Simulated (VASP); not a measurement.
# SrTe (Pm-3m) in VASP: single point with r2SCAN

Aim: the single point of SrTe with r2SCAN.

Program: VASP 6.6.1. These are calculated values, not measurements. Logs are shortened: lines on timing, memory, paths and dates and some standing lists are left out, and cuts for length are marked.

### Step 1. The cell of the first run

Symmetry: Pm-3m, No. 221, cubic system. The conventional cell has a = 4.088 Å, b = 4.088 Å, c = 4.088 Å, α = 90.00°, β = 90.00°, γ = 90.00°. Sr (site symmetry m-3m) has 8 Te at 3.54 Å and 6 Sr at 4.09 Å within 4.7 Å. Within 4.7 Å of Te (site symmetry m-3m) lie 8 Sr at 3.54 Å and 6 Te at 4.09 Å.

### Step 2. Single point, r2SCAN

File POSCAR:

```
SrTe
1.0
    4.0879160000      0.0000000000      0.0000000000
    0.0000000000      4.0879160000      0.0000000000
    0.0000000000      0.0000000000      4.0879160000
Sr Te
1 1
Direct
    0.0000000000      0.0000000000      0.0000000000
    0.5000000000      0.5000000000      0.5000000000
```

File INCAR.step1:

```
SYSTEM = SrTe
PREC     = Accurate       ! precision mode
ENCUT    = 550            ! plane-wave cutoff, eV
ISMEAR   = 0              ! smearing method
SIGMA    = 0.1            ! smearing width, eV
LREAL    = .FALSE.        ! projectors in reciprocal space
LASPH    = .TRUE.         ! aspherical terms in the spheres
NELM     = 120            ! most SCF steps
NBANDS   = 15             ! bands
GGA      = PE             ! functional
ALGO     = Normal         ! electronic algorithm
EDIFF    = 1E-5           ! SCF threshold, eV
LWAVE    = .TRUE.         ! write WAVECAR
LCHARG   = .FALSE.        ! write CHGCAR
GGA_COMPAT= .FALSE.
```

File INCAR.step2:

```
SYSTEM = SrTe
PREC     = Accurate       ! precision mode
ENCUT    = 550            ! plane-wave cutoff, eV
EDIFF    = 1E-6           ! SCF threshold, eV
ISMEAR   = 0              ! smearing method
SIGMA    = 0.1            ! smearing width, eV
LREAL    = .FALSE.        ! projectors in reciprocal space
LASPH    = .TRUE.         ! aspherical terms in the spheres
NELM     = 120            ! most SCF steps
ALGO     = Normal         ! electronic algorithm
ISIF     = 2              ! what is computed and relaxed
LWAVE    = .FALSE.        ! write WAVECAR
LCHARG   = .FALSE.        ! write CHGCAR
METAGGA  = R2SCAN         ! meta-GGA
LMIXTAU  = .TRUE.       
NBANDS   = 15             ! bands
ISTART   = 1            
GGA_COMPAT= .FALSE.
```

File KPOINTS:

```
regular mesh
0
G
  4 4 4
  0 0 0
```

Potentials or basis: VASP PAW PBE potentials, release 64 (Sr_sv, Te).

On the command line:

```console
> cat potpaw_PBE.64/Sr_sv/POTCAR potpaw_PBE.64/Te/POTCAR > POTCAR
> cp INCAR.step1 INCAR
> mpirun -np 1 vasp_std > vasp.out
> cp INCAR.step2 INCAR
> mpirun -np 1 vasp_std > vasp.out
```

OUTCAR:

```text
SYSTEM = SrTe
   PREC = Accurate
   ENCUT = 550
   EDIFF = 1E-6
   ISMEAR = 0
   LREAL = .FALSE.
   LASPH = .TRUE.
   NELM = 120
   ISIF = 2
   METAGGA = R2SCAN
   ISTART = 1

 ion  position               nearest neighbor table
   1  0.000  0.000  0.000-   2 3.54   2 3.54   2 3.54   2 3.54   2 3.54   2 3.54   2 3.54   2 3.54

   2  0.500  0.500  0.500-   1 3.54   1 3.54   1 3.54   1 3.54   1 3.54   1 3.54   1 3.54   1 3.54

  LATTYP: Found a simple cubic cell.
 ALAT       =     4.0879160000

  Lattice vectors:

 A1 = (   4.0879160000,   0.0000000000,   0.0000000000)
 A2 = (   0.0000000000,   4.0879160000,   0.0000000000)
 A3 = (   0.0000000000,   0.0000000000,   4.0879160000)

Analysis of symmetry for initial positions (statically):
=====================================================================
 Subroutine PRICEL returns:
 Original cell was already a primitive cell.

 Routine SETGRP: Setting up the symmetry group for a
 simple cubic supercell.

 Subroutine GETGRP returns: Found 48 space group operations
 (whereof 48 operations were pure point group operations)
 out of a pool of 48 trial point group operations.

The static configuration has the point symmetry O_h .

Analysis of symmetry for dynamics (positions and initial velocities):
=====================================================================
 Subroutine PRICEL returns:
 Original cell was already a primitive cell.

 Routine SETGRP: Setting up the symmetry group for a
 simple cubic supercell.

 Subroutine GETGRP returns: Found 48 space group operations
 (whereof 48 operations were pure point group operations)
 out of a pool of 48 trial point group operations.

The dynamic configuration has the point symmetry O_h .

 Subroutine INISYM returns: Found 48 space group operations
 (whereof 48 operations are pure point group operations),
 and found     1 'primitive' translations

----------------------------------------------------------------------------------------

                                     Primitive cell

  volume of cell :      68.3134

  direct lattice vectors                    reciprocal lattice vectors
     4.087916000  0.000000000  0.000000000     0.244623422  0.000000000  0.000000000
     0.000000000  4.087916000  0.000000000     0.000000000  0.244623422  0.000000000
     0.000000000  0.000000000  4.087916000     0.000000000  0.000000000  0.244623422

  length of vectors
     4.087916000  4.087916000  4.087916000     0.244623422  0.244623422  0.244623422

  position of ions in fractional coordinates (direct lattice)
     0.000000000  0.000000000  0.000000000
     0.500000000  0.500000000  0.500000000

  ion indices of the primitive-cell ions
   primitive index   ion index
                 1           1
                 2           2

----------------------------------------------------------------------------------------

 KPOINTS: regular mesh

Automatic generation of k-mesh.
 Grid dimensions read from file:
 generate k-points for:    4    4    4

 Generating k-lattice:

  Cartesian coordinates                     Fractional coordinates (reciprocal lattice)
     0.061155855  0.000000000  0.000000000     0.250000000  0.000000000  0.000000000
     0.000000000  0.061155855  0.000000000     0.000000000  0.250000000  0.000000000
     0.000000000  0.000000000  0.061155855     0.000000000  0.000000000  0.250000000

  Length of vectors
     0.061155855  0.061155855  0.061155855

  Shift w.r.t. Gamma in fractional coordinates (k-lattice)
     0.000000000  0.000000000  0.000000000

 Subroutine IBZKPT returns following result:
 ===========================================

 Found     10 irreducible k-points:

 Following reciprocal coordinates:
            Coordinates               Weight
  0.000000  0.000000  0.000000      1.000000
  0.250000  0.000000  0.000000      6.000000
  0.500000  0.000000  0.000000      3.000000
  0.250000  0.250000  0.000000     12.000000
  0.500000  0.250000  0.000000     12.000000
  0.500000  0.500000  0.000000      3.000000
  0.250000  0.250000  0.250000      8.000000
  0.500000  0.250000  0.250000     12.000000
  0.500000  0.500000  0.250000      6.000000
  0.500000  0.500000  0.500000      1.000000
   k-points           NKPTS =     10   k-points in BZ     NKDIM =     10   number of bands    NBANDS=     15
   number of dos      NEDOS =    301   number of ions     NIONS =      2
   total plane-waves  NPLWV =  32768
   dimension x,y,z NGX =    32 NGY =   32 NGZ =   32
   dimension x,y,z NGXF=    64 NGYF=   64 NGZF=   64
   ions per type =               1   1
   NGX,Y,Z   is equivalent  to a cutoff of  13.01, 13.01, 13.01 a.u.
   NGXF,Y,Z  is equivalent  to a cutoff of  26.03, 26.03, 26.03 a.u.
 SYSTEM =  SrTe
   PREC   = accura    normal or accurate (medium, high low for compatibility)
   ISTART =      1    job   : 0-new  1-cont  2-samecut
   ICHARG =      0    charge: 1-file 2-atom 10-const
   ISPIN  =      1    spin polarized calculation?
   LNONCOLLINEAR =      F non collinear calculations
   LSORBIT =      F    spin-orbit coupling
   LASPH  =      T    aspherical Exc in radial PAW
   ENCUT  =  550.0 eV  40.42 Ry    6.36 a.u.   7.82  7.82  7.82*2*pi/ulx,y,z
   NELM   =    120;   NELMIN=  2; NELMDL=  0     # of ELM steps
   EDIFF  = 0.1E-05   stopping-criterion for ELM
   LREAL  =      F    real-space projection
   EDIFFG = 0.1E-04   stopping-criterion for IOM
   NSW    =      0    number of steps for IOM
   IBRION =     -1    ionic relax: 0-MD 1-quasi-New 2-CG
   NFREE  =      0    steps in history (QN), initial steepest desc. (CG)
   ISIF   =      2    stress and relaxation
   ISYM   =      2    0-nonsym 1-usesym 2-fastsym
   POTIM  = 0.5000    time-step for ionic-motion
   TEBEG  =    0.0;   TEEND  =   0.0 temperature during run
   PSTRESS=    0.0 pullay stress
   NELECT =      16.0000    total number of electrons
   NUPDOWN=      -1.0000    fix difference up-down
   EMIN   =  10.00;   EMAX   =-10.00  energy-range for DOS
   EFERMI =   0.00;   METHOD = LEGACY
   ISMEAR =     0;   SIGMA  =   0.10  broadening in eV -4-tet -1-fermi 0-gaus
   EFERMI_NEDOS =   21; number of points for ismear=-14 and -15
   IALGO  =     38    algorithm
   IMIX   =      4    mixing-type and parameters
     AMIX     =   0.40;   BMIX     =  1.00
     AMIX_MAG =   1.60;   BMIX_MAG =  1.00
  volume/ion in A,a.u.               =      34.16       230.50
  Fermi-wavevector in a.u.,A,eV,Ry     =   1.009128  1.906975 13.855344  1.018339
  Thomas-Fermi vector in A             =   2.142037
   LORBIT       =      0    0 simple, 1 ext, 2 COOP (PROOUT), +10 PAW based schemes
   METAGGA = R2SCAN    functional components
   LHFCALC =     F    Hartree Fock is set to
   AEXX    =    0.0000 exact exchange contribution
   IVDW    =     0    specifies the selected vdW correction
   LEPSILON=     F    determine dielectric tensor
   LRPA    =     F    only Hartree local field effects (RPA)
 non-spin polarized calculation
 Gauss-broadening in eV      SIGMA  =   0.10
  energy-cutoff  :      550.00
  volume of cell :       68.31
 maximum number of plane-waves:      2016
 NGX is ok and might be reduce to    32
   NGX = 15   NGY = 15   NGZ = 15

 number of electron      16.0000000 magnetization

 Free energy of the ion-electron system (eV)
  ---------------------------------------------------
  ext. energy  EPLUGINS =         0.00000000
  ---------------------------------------------------
  free energy    TOTEN  =       -44.00331246 eV

  energy without entropy =      -44.00331246  energy(sigma->0) =      -44.00331246

 E-fermi :   4.8203     XC(G=0):  -9.3178

 val. band max:        4.3908982005   @ k =   0.5000   0.5000   0.0000
 cond. band min:       5.2728515345   @ k =   0.5000   0.5000   0.0000
 fundamental gap:      0.8819533340
 Fermi energy:         4.8202944081

 k-point     1 :       0.0000    0.0000    0.0000
  band No.  band energies     occupation
      1     -33.0056      2.00000
      2     -14.3122      2.00000
      3     -14.3122      2.00000
      4     -14.3122      2.00000
      5      -6.9914      2.00000
      6       3.6476      2.00000
      7       3.6476      2.00000
      8       3.6476      2.00000
      9       5.6711      0.00000
     10       5.6711      0.00000
     11       6.8556      0.00000
     12       9.4486      0.00000
     13       9.4486      0.00000
     14       9.4486      0.00000
     15      13.3430      0.00000

 k-point     2 :       0.2500    0.0000    0.0000
  band No.  band energies     occupation
      1     -33.0013      2.00000
      2     -14.4085      2.00000
      3     -14.3027      2.00000
      4     -14.3027      2.00000
      5      -6.6672      2.00000
      6       1.4296      2.00000
      7       3.5463      2.00000
      8       3.5463      2.00000
      9       6.0576      0.00000
     10       7.1051      0.00000
     11       8.9063      0.00000
     12       9.6244      0.00000
     13       9.7135      0.00000
     14       9.7135      0.00000
     15      11.2828      0.00000

 k-point     3 :       0.5000    0.0000    0.0000
  band No.  band energies     occupation
      1     -32.9970      2.00000
      2     -14.5015      2.00000
      3     -14.2932      2.00000
      4     -14.2932      2.00000
      5      -6.2871      2.00000
      6       0.0894      2.00000
      7       3.4381      2.00000
      8       3.4381      2.00000
      9       6.6295      0.00000
     10       9.1828      0.00000
     11       9.7997      0.00000
     12       9.8246      0.00000
     13       9.9626      0.00000
     14      10.5612      0.00000
     15      10.5612      0.00000
[... 91 lines left out ...]
 k-point     9 :       0.5000    0.5000    0.2500
  band No.  band energies     occupation
      1     -32.9847      2.00000
      2     -14.4402      2.00000
      3     -14.4402      2.00000
      4     -14.3529      2.00000
      5      -5.8279      2.00000
      6       1.2006      2.00000
      7       1.2006      2.00000
      8       2.3445      2.00000
      9       6.3355      0.00000
     10       7.9378      0.00000
     11       7.9378      0.00000
     12      10.0898      0.00000
     13      10.9492      0.00000
     14      11.1777      0.00000
     15      12.1049      0.00000

 k-point    10 :       0.5000    0.5000    0.5000
  band No.  band energies     occupation
      1     -32.9807      2.00000
      2     -14.4257      2.00000
      3     -14.4257      2.00000
      4     -14.4257      2.00000
      5      -5.5410      2.00000
      6       1.0601      2.00000
      7       1.0601      2.00000
      8       1.0601      2.00000
      9       8.1593      0.00000
     10       8.1593      0.00000
     11       8.1593      0.00000
     12      11.0092      0.00000
     13      11.0092      0.00000
     14      11.3120      0.00000
     15      11.3120      0.00000

------------------------ aborting loop because EDIFF is reached ----------------------------------------

  FORCE on cell =-STRESS in cart. coord.  units (eV):
  Direction    XX          YY          ZZ          XY          YZ          ZX
  --------------------------------------------------------------------------------------
  -------------------------------------------------------------------------------------
  Total        0.0275257      0.0275257      0.0275257      0.0000000     -0.0000000      0.0000000
  in kB        0.6455697      0.6455697      0.6455697      0.0000000     -0.0000000      0.0000000
  external PRESSURE =       0.6455697 kB  Pullay stress =       0.0000000 kB

 VOLUME and BASIS-vectors are now :
 -----------------------------------------------------------------------------
  energy-cutoff  :      550.00
  volume of cell :       68.31
      direct lattice vectors                 reciprocal lattice vectors
     4.087916000  0.000000000  0.000000000     0.244623422  0.000000000  0.000000000
     0.000000000  4.087916000  0.000000000     0.000000000  0.244623422  0.000000000
     0.000000000  0.000000000  4.087916000     0.000000000  0.000000000  0.244623422

 POSITION                                       TOTAL-FORCE (eV/Angst)
 -----------------------------------------------------------------------------------
      0.00000      0.00000      0.00000         0.000000      0.000000      0.000000
      2.04396      2.04396      2.04396         0.000000      0.000000      0.000000
 -----------------------------------------------------------------------------------
    total drift:                                0.000000      0.000000     -0.000000

  FREE ENERGIE OF THE ION-ELECTRON SYSTEM (eV)
  ---------------------------------------------------
  free  energy   TOTEN  =       -44.0033124561 eV

  energy  without entropy=      -44.0033124561  energy(sigma->0) =      -44.00331246
```

Run time: 82 s. Hardware: 1 thread of Intel Xeon 8259CL, shared host; peak memory 0.19 GiB.

Results:

* Free energy: -44.0033 eV
* Pressure: 0.1 GPa
* Band gap on the k mesh: 0.88 eV

Levels at points of the mesh, in eV from the valence-band top:
```
           k point  band 6  band 7  band 8  band 9  band 10  band 11
(0.00, 0.00, 0.00)   -0.74   -0.74   -0.74    1.28     1.28     2.46
(0.50, 0.00, 0.00)   -4.30   -0.95   -0.95    2.24     4.79     5.41
(0.50, 0.50, 0.00)   -3.05   -3.05    0.00    0.88     3.37     3.45
(0.50, 0.50, 0.50)   -3.33   -3.33   -3.33    3.77     3.77     3.77
```

Caveat: the PAW data sets were made with another functional, which shifts forces and pressure a little; spin-orbit coupling is left out, which moves the levels of the heavy elements.
